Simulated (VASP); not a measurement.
# CoPdO2 in VASP: a series of runs

CoPdO2 is run at these levels: PBE+U; tasks: single point.

Program: VASP 6.6.1. These are calculated values, not measurements. Logs are shortened: lines on timing, memory, paths and dates and some standing lists are left out, and cuts for length are marked.

## (1) The cell of the first run

The cell holds a slab with vacuum, 8 atoms: a = 2.866 Å, b = 2.866 Å, c = 24.886 Å, α = 90.00°, β = 90.00°, γ = 120.00°.

## (2) Single point, PBE+U

INCAR reads:

```
SYSTEM = CoPdO2
ALGO     = Normal         ! electronic algorithm
DIPOL    = 0.5 0.5 0.490
EDIFF    = 1E-6           ! SCF threshold, eV
ENCUT    = 520            ! plane-wave cutoff, eV
GGA      = PE             ! functional
IDIPOL   = 3            
ISIF     = 2              ! what is computed and relaxed
ISMEAR   = 0              ! smearing method
LASPH    = .TRUE.         ! aspherical terms in the spheres
LCHARG   = .TRUE.         ! write CHGCAR
LDAU     = .TRUE.         ! DFT+U
LDAUJ    = 0 0 0        
LDAUL    = -1 2 -1        ! shell
LDAUPRINT= 1            
LDAUTYPE = 2            
LDAUU    = 0 3.32 0       ! U, eV
LDIPOL   = .TRUE.       
LELF     = .TRUE.         ! ELF
LMAXMIX  = 4              ! l up to which the mixer works
LREAL    = .FALSE.        ! projectors in reciprocal space
LVACPOTAV= .TRUE.       
LVHAR    = .TRUE.       
LWAVE    = .FALSE.        ! write WAVECAR
NBANDS   = 41             ! bands
NELM     = 150            ! most SCF steps
PREC     = Accurate       ! precision mode
SIGMA    = 0.1            ! smearing width, eV
```

KPOINTS reads:

```
k-points
0
G
  12 12 1
  0 0 0
```

POSCAR reads:

```
CoPdO2
1.0
    2.8661014887      0.0000000000      0.0000000000
   -1.4330507444      2.4821166991      0.0000000000
    0.0000000000      0.0000000000     24.8863243027
O Co Pd
4 2 2
Direct
    0.0000000000      0.0000000000      0.3013703393
    0.6666666667      0.3333333333      0.3792999716
    0.6666666667      0.3333333333      0.5402333428
    0.3333333333      0.6666666667      0.6181629751
    0.3333333333      0.6666666667      0.3403351555
    0.0000000000      0.0000000000      0.5791981589
    0.6666666667      0.3333333333      0.4597666572
    0.3333333333      0.6666666667      0.6986296607
```

Potentials or basis: VASP PAW PBE potentials, release 64 (O, Co, Pd).

Command:

```console
$ cat potpaw_PBE.64/O/POTCAR potpaw_PBE.64/Co/POTCAR potpaw_PBE.64/Pd/POTCAR > POTCAR
$ mpirun -np 1 vasp_std > vasp.out
```

OUTCAR:

```text
SYSTEM = CoPdO2
   EDIFF = 1E-6
   ENCUT = 520
   GGA = PE
   ISIF = 2
   ISMEAR = 0
   LASPH = .TRUE.
   LREAL = .FALSE.
   NELM = 150
   PREC = Accurate

 ion  position               nearest neighbor table
   1  0.000  0.000  0.301-   5 1.92   5 1.92   5 1.92
   2  0.667  0.333  0.379-   5 1.92   5 1.92   5 1.92   7 2.00
   3  0.667  0.333  0.540-   6 1.92   6 1.92   6 1.92   7 2.00
   4  0.333  0.667  0.618-   6 1.92   6 1.92   6 1.92   8 2.00
   5  0.333  0.667  0.340-   2 1.92   2 1.92   2 1.92   1 1.92   1 1.92   1 1.92
   6  0.000  0.000  0.579-   3 1.92   3 1.92   3 1.92   4 1.92   4 1.92   4 1.92
   7  0.667  0.333  0.460-   2 2.00   3 2.00
   8  0.333  0.667  0.699-   4 2.00

  LATTYP: Found a hexagonal cell.
 ALAT       =     2.8661014887
 C/A-ratio  =     8.6829878149

  Lattice vectors:

 A1 = (   2.8661014887,   0.0000000000,   0.0000000000)
 A2 = (  -1.4330507444,   2.4821166991,   0.0000000000)
 A3 = (   0.0000000000,   0.0000000000,  24.8863243027)

Analysis of symmetry for initial positions (statically):
=====================================================================
 Subroutine PRICEL returns:
 Original cell was already a primitive cell.

 Routine SETGRP: Setting up the symmetry group for a
 hexagonal supercell.

 Subroutine GETGRP returns: Found  6 space group operations
 (whereof  6 operations were pure point group operations)
 out of a pool of 24 trial point group operations.

The static configuration has the point symmetry C_3v.

Analysis of symmetry for dynamics (positions and initial velocities):
=====================================================================
 Subroutine PRICEL returns:
 Original cell was already a primitive cell.

 Routine SETGRP: Setting up the symmetry group for a
 hexagonal supercell.

 Subroutine GETGRP returns: Found  6 space group operations
 (whereof  6 operations were pure point group operations)
 out of a pool of 24 trial point group operations.

The dynamic configuration has the point symmetry C_3v.

 Subroutine INISYM returns: Found  6 space group operations
 (whereof  6 operations are pure point group operations),
 and found     1 'primitive' translations

----------------------------------------------------------------------------------------

                                     Primitive cell

  volume of cell :     177.0413

  direct lattice vectors                    reciprocal lattice vectors
     2.866101489  0.000000000  0.000000000     0.348905998  0.201440972  0.000000000
    -1.433050744  2.482116699  0.000000000     0.000000000  0.402881944  0.000000000
     0.000000000  0.000000000 24.886324303     0.000000000  0.000000000  0.040182712

  length of vectors
     2.866101489  2.866101489 24.886324303     0.402881944  0.402881944  0.040182712

  position of ions in fractional coordinates (direct lattice)
     0.000000000  0.000000000  0.301370339
     0.666666667  0.333333333  0.379299972
     0.666666667  0.333333333  0.540233343
     0.333333333  0.666666667  0.618162975
     0.333333333  0.666666667  0.340335156
     0.000000000  0.000000000  0.579198159
     0.666666667  0.333333333  0.459766657
     0.333333333  0.666666667  0.698629661

  ion indices of the primitive-cell ions
   primitive index   ion index
                 1           1
                 2           2
[... 114 lines left out ...]

 dipolmoment           0.000000      0.000000      0.828802 electrons x Angstroem

atom =   5  type =  2  l = 2

 onsite density matrix

spin component  1

  0.7635  0.0000  0.0000  0.2549 -0.0000
  0.0000  0.6236  0.0000 -0.0000  0.2549
  0.0000  0.0000  0.8869  0.0000  0.0000
  0.2549 -0.0000  0.0000  0.6236 -0.0000
 -0.0000  0.2549  0.0000 -0.0000  0.7635

spin component  2

  0.7635  0.0000  0.0000  0.2549 -0.0000
  0.0000  0.6236  0.0000 -0.0000  0.2549
  0.0000  0.0000  0.8869  0.0000  0.0000
  0.2549 -0.0000  0.0000  0.6236 -0.0000
 -0.0000  0.2549  0.0000 -0.0000  0.7635

 occupancies and eigenvectors

  o =  0.4292  v =  0.5713 -0.2665 -0.0000 -0.7492  0.2032  0.0000  0.0000  0.0000  0.0000  0.0000      0.0000  0.0000  0.0000  0.0000  0.0000  0.0000  0.0000  0.0000  0.0000  0.0000
  o =  0.4292  v =  0.0000  0.0000  0.0000  0.0000  0.0000  0.5713 -0.2665 -0.0000 -0.7492  0.2032      0.0000  0.0000  0.0000  0.0000  0.0000  0.0000  0.0000  0.0000  0.0000  0.0000
  o =  0.4292  v =  0.2032  0.7492  0.0000 -0.2665 -0.5713  0.0000  0.0000  0.0000  0.0000  0.0000      0.0000  0.0000  0.0000  0.0000  0.0000  0.0000  0.0000  0.0000  0.0000  0.0000
  o =  0.4292  v =  0.0000  0.0000  0.0000  0.0000  0.0000  0.2032  0.7492  0.0000 -0.2665 -0.5713      0.0000  0.0000  0.0000  0.0000  0.0000  0.0000  0.0000  0.0000  0.0000  0.0000
  o =  0.8869  v =  0.0000  0.0000 -1.0000  0.0000  0.0000  0.0000  0.0000  0.0000  0.0000  0.0000      0.0000  0.0000  0.0000  0.0000  0.0000  0.0000  0.0000  0.0000  0.0000  0.0000
  o =  0.8869  v =  0.0000  0.0000  0.0000  0.0000  0.0000  0.0000  0.0000 -1.0000  0.0000  0.0000      0.0000  0.0000  0.0000  0.0000  0.0000  0.0000  0.0000  0.0000  0.0000  0.0000
  o =  0.9579  v =  0.7492  0.2032  0.0000  0.5713  0.2665  0.0000  0.0000  0.0000  0.0000  0.0000      0.0000  0.0000  0.0000  0.0000  0.0000  0.0000  0.0000  0.0000  0.0000  0.0000
  o =  0.9579  v =  0.0000  0.0000  0.0000  0.0000  0.0000  0.7492  0.2032  0.0000  0.5713  0.2665      0.0000  0.0000  0.0000  0.0000  0.0000  0.0000  0.0000  0.0000  0.0000  0.0000
  o =  0.9579  v =  0.0000  0.0000  0.0000  0.0000  0.0000 -0.2665  0.5713  0.0000 -0.2032  0.7492      0.0000  0.0000  0.0000  0.0000  0.0000  0.0000  0.0000  0.0000  0.0000  0.0000
  o =  0.9579  v = -0.2665  0.5713  0.0000 -0.2032  0.7492  0.0000  0.0000  0.0000  0.0000  0.0000      0.0000  0.0000  0.0000  0.0000  0.0000  0.0000  0.0000  0.0000  0.0000  0.0000

atom =   6  type =  2  l = 2

 onsite density matrix

spin component  1

  0.7713  0.0000  0.0000  0.2643 -0.0000
  0.0000  0.5924  0.0000 -0.0000  0.2643
  0.0000  0.0000  0.9580  0.0000  0.0000
  0.2643 -0.0000  0.0000  0.5924 -0.0000
 -0.0000  0.2643  0.0000 -0.0000  0.7713

spin component  2

  0.7713  0.0000  0.0000  0.2643 -0.0000
  0.0000  0.5924  0.0000 -0.0000  0.2643
  0.0000  0.0000  0.9580  0.0000  0.0000
  0.2643 -0.0000  0.0000  0.5924 -0.0000
 -0.0000  0.2643  0.0000 -0.0000  0.7713

 occupancies and eigenvectors

  o =  0.4029  v =  0.5491 -0.2723 -0.0000 -0.7656  0.1953  0.0000  0.0000  0.0000  0.0000  0.0000      0.0000  0.0000  0.0000  0.0000  0.0000  0.0000  0.0000  0.0000  0.0000  0.0000
  o =  0.4029  v =  0.0000  0.0000  0.0000  0.0000  0.0000  0.5491 -0.2723 -0.0000 -0.7656  0.1953      0.0000  0.0000  0.0000  0.0000  0.0000  0.0000  0.0000  0.0000  0.0000  0.0000
  o =  0.4029  v =  0.1953  0.7656  0.0000 -0.2723 -0.5491  0.0000  0.0000  0.0000  0.0000  0.0000      0.0000  0.0000  0.0000  0.0000  0.0000  0.0000  0.0000  0.0000  0.0000  0.0000
  o =  0.4029  v =  0.0000  0.0000  0.0000  0.0000  0.0000  0.1953  0.7656  0.0000 -0.2723 -0.5491      0.0000  0.0000  0.0000  0.0000  0.0000  0.0000  0.0000  0.0000  0.0000  0.0000
  o =  0.9580  v =  0.0000  0.0000 -1.0000  0.0000  0.0000  0.0000  0.0000  0.0000  0.0000  0.0000      0.0000  0.0000  0.0000  0.0000  0.0000  0.0000  0.0000  0.0000  0.0000  0.0000
  o =  0.9580  v =  0.0000  0.0000  0.0000  0.0000  0.0000  0.0000  0.0000 -1.0000  0.0000  0.0000      0.0000  0.0000  0.0000  0.0000  0.0000  0.0000  0.0000  0.0000  0.0000  0.0000
  o =  0.9609  v =  0.7656  0.1953  0.0000  0.5491  0.2723  0.0000  0.0000  0.0000  0.0000  0.0000      0.0000  0.0000  0.0000  0.0000  0.0000  0.0000  0.0000  0.0000  0.0000  0.0000
  o =  0.9609  v =  0.0000  0.0000  0.0000  0.0000  0.0000  0.7656  0.1953  0.0000  0.5491  0.2723      0.0000  0.0000  0.0000  0.0000  0.0000  0.0000  0.0000  0.0000  0.0000  0.0000
  o =  0.9609  v =  0.0000  0.0000  0.0000  0.0000  0.0000 -0.2723  0.5491  0.0000 -0.1953  0.7656      0.0000  0.0000  0.0000  0.0000  0.0000  0.0000  0.0000  0.0000  0.0000  0.0000
  o =  0.9609  v = -0.2723  0.5491  0.0000 -0.1953  0.7656  0.0000  0.0000  0.0000  0.0000  0.0000      0.0000  0.0000  0.0000  0.0000  0.0000  0.0000  0.0000  0.0000  0.0000  0.0000

 number of electron      62.0000000 magnetization

 dipolmoment           0.000000      0.000000     -0.156759 electrons x Angstroem

 Free energy of the ion-electron system (eV)
  ---------------------------------------------------
  ext. energy  EPLUGINS =         0.00000000
  ---------------------------------------------------
  free energy    TOTEN  =       -45.12013280 eV

  energy without entropy =      -45.07641173  energy(sigma->0) =      -45.09827227

 E-fermi :  -0.1190     XC(G=0):  -6.4851

 val. band max:       -0.1211945713   @ k =   0.2500   0.1667   0.0000
 cond. band min:      -0.1142506891   @ k =   0.4167   0.1667   0.0000
 fundamental gap:      0.0069438822
 Fermi energy:        -0.1189649126

 k-point     1 :       0.0000    0.0000    0.0000
  band No.  band energies     occupation
      1     -20.5433      2.00000
      2     -19.4688      2.00000
      3     -18.9191      2.00000
      4     -17.1623      2.00000
      5      -8.0104      2.00000
      6      -6.4649      2.00000
[... 825 lines left out ...]
     40       7.5527      0.00000
     41       7.5557      0.00000

------------------------ aborting loop because EDIFF is reached ----------------------------------------

  FORCE on cell =-STRESS in cart. coord.  units (eV):
  Direction    XX          YY          ZZ          XY          YZ          ZX
  --------------------------------------------------------------------------------------
  -------------------------------------------------------------------------------------
  Total       -2.5450717     -2.5450717     -0.4316205      0.0000000      0.0000000      0.0000000
  in kB      -23.0322349    -23.0322349     -3.9060527      0.0000000      0.0000000      0.0000000
  external PRESSURE =     -16.6568408 kB  Pullay stress =       0.0000000 kB

 VOLUME and BASIS-vectors are now :
 -----------------------------------------------------------------------------
  energy-cutoff  :      520.00
  volume of cell :      177.04
      direct lattice vectors                 reciprocal lattice vectors
     2.866101489  0.000000000  0.000000000     0.348905998  0.201440972  0.000000000
    -1.433050744  2.482116699  0.000000000     0.000000000  0.402881944  0.000000000
     0.000000000  0.000000000 24.886324303     0.000000000  0.000000000  0.040182712

 POSITION                                       TOTAL-FORCE (eV/Angst)
 -----------------------------------------------------------------------------------
      0.00000      0.00000      7.50000        -0.000000     -0.000000      1.365731
      1.43305      0.82737      9.43938         0.000000     -0.000000      0.368881
      1.43305      0.82737     13.44442        -0.000000      0.000000      0.144482
     -0.00000      1.65474     15.38380         0.000000     -0.000000     -0.492012
     -0.00000      1.65474      8.46969         0.000000     -0.000000     -1.473337
      0.00000      0.00000     14.41411        -0.000000     -0.000000     -0.060968
      1.43305      0.82737     11.44190         0.000000     -0.000000     -0.385736
     -0.00000      1.65474     17.38632         0.000000     -0.000000      0.532960
 -----------------------------------------------------------------------------------
    total drift:                               -0.000000      0.000000     -0.001638

  FREE ENERGIE OF THE ION-ELECTRON SYSTEM (eV)
  ---------------------------------------------------
  free  energy   TOTEN  =       -45.1201328019 eV

  energy  without entropy=      -45.0764117286  energy(sigma->0) =      -45.09827227

 vacuum level on the upper side and lower side of the slab         4.315         8.303
```

Wall time 8.6 min (1 thread of AMD EPYC 9R45 (Zen 5), shared host); peak memory 0.36 GiB.

Results:

* Free energy: -45.1201 eV
* Largest force: 1.473 eV/Å
* Band gap on the k mesh: zero (bands 31 and 32 overlap by 0.38 eV)

Forces in eV/Å, atoms in the order of the input:
```
O    0.000  0.000  1.366
O    0.000  0.000  0.369
O    0.000  0.000  0.144
O    0.000  0.000 -0.492
Co   0.000  0.000 -1.473
Co   0.000  0.000 -0.061
Pd   0.000  0.000 -0.386
Pd   0.000  0.000  0.533
```

Levels at points of the mesh, in eV from the Fermi level:
```csv
k point,band 27,band 28,band 29,band 30,band 31,band 32,band 33,band 34,band 35,band 36
"(0.00, 0.00, 0.00)",-1.46,-0.82,-0.82,-0.50,-0.50,-0.30,-0.03,2.25,2.25,3.23
"(0.50, 0.00, 0.00)",-1.03,-0.63,-0.40,-0.02,0.05,0.74,1.94,2.19,2.73,3.12
```

Eigenvalues of the final occupation matrices:
```
    site  spin  trace               eigenvalues
site 5 d     1   3.66  0.43 0.43 0.89 0.96 0.96
site 5 d     2   3.66  0.43 0.43 0.89 0.96 0.96
site 6 d     1   3.69  0.40 0.40 0.96 0.96 0.96
site 6 d     2   3.69  0.40 0.40 0.96 0.96 0.96
```

Caveat: the run has no spin polarisation; U without spin polarisation on a metal has little footing. Spin polarisation is off, so any magnetic state and its effect on volume and gap are missing.

## (3) Single point, PBE+U

INCAR reads:

```
SYSTEM = CoPdO2
PREC = Accurate
ENCUT = 520
EDIFF = 1E-6
ISMEAR = 0
SIGMA = 0.1
LREAL = .False.
LASPH = .True.
NELM = 150
ALGO = Normal
ISIF = 2
LWAVE = .False.
LCHARG = .False.
LMAXMIX = 4
LDAU = .True.
LDAUTYPE = 2
LDAUL = -1 2 -1
LDAUU = 0 3.32 0
LDAUJ = 0 0 0
LDAUPRINT = 1
LDIPOL = .True.
IDIPOL = 3
DIPOL = 0.5 0.5 0.490
GGA = PE
NBANDS = 41
```

KPOINTS reads:

```
Automatic mesh
0
Gamma
  12 12 1
  0 0 0
```

POSCAR reads:

```
CoPdO2
1.0
    2.8661014887      0.0000000000      0.0000000000
   -1.4330507444      2.4821166991      0.0000000000
    0.0000000000      0.0000000000     24.8863243027
O Co Pd
4 2 2
Direct
    0.0000000000      0.0000000000      0.3034786050
    0.6666666667      0.3333333333      0.3792769303
    0.6666666667      0.3333333333      0.5395311168
    0.3333333333      0.6666666667      0.6175992162
    0.3333333333      0.6666666667      0.3392314296
    0.0000000000      0.0000000000      0.5785853821
    0.6666666667      0.3333333333      0.4587612339
    0.3333333333      0.6666666667      0.7005323471
```

Potentials or basis: VASP PAW PBE potentials, release 64 (O, Co, Pd).

Command:

```console
$ cat potpaw_PBE.64/O/POTCAR potpaw_PBE.64/Co/POTCAR potpaw_PBE.64/Pd/POTCAR > POTCAR
$ mpirun -np 1 vasp_std > vasp.out
```

Run time: 9.3 min. Hardware: 1 thread of AMD EPYC 9R45 (Zen 5), shared host; peak memory 0.36 GiB.

The run converged. Its results:

```yaml
Free_energy: -45.2004 eV
Largest_force: 0.120 eV/Å
Band_gap_on_the_k_mesh: zero (bands 31 and 32 overlap by 0.43 eV)
```

Forces on the atoms (eV/Å):
```
O    0.000  0.000  0.120
O    0.000  0.000 -0.104
O    0.000  0.000  0.061
O    0.000  0.000 -0.093
Co   0.000  0.000 -0.046
Co   0.000  0.000  0.014
Pd   0.000  0.000  0.036
Pd   0.000  0.000  0.011
```

Levels at points of the mesh, in eV from the Fermi level:
| k point | band 29 | band 30 | band 31 | band 32 | band 33 | band 34 |
| --- | --- | --- | --- | --- | --- | --- |
| (0.00, 0.00, 0.00) | -0.80 | -0.53 | -0.53 | -0.28 | -0.03 | 2.33 |
| (0.50, 0.00, 0.00) | -0.44 | -0.04 | 0.12 | 0.71 | 1.98 | 2.26 |

Eigenvalues of the final occupation matrices:
```
    site  spin  trace               eigenvalues
site 5 d     1   3.67  0.43 0.43 0.89 0.96 0.96
site 5 d     2   3.67  0.43 0.43 0.89 0.96 0.96
site 6 d     1   3.68  0.40 0.40 0.96 0.96 0.96
site 6 d     2   3.68  0.40 0.40 0.96 0.96 0.96
```

Caveat: the run has no spin polarisation; U without spin polarisation on a metal has little footing.
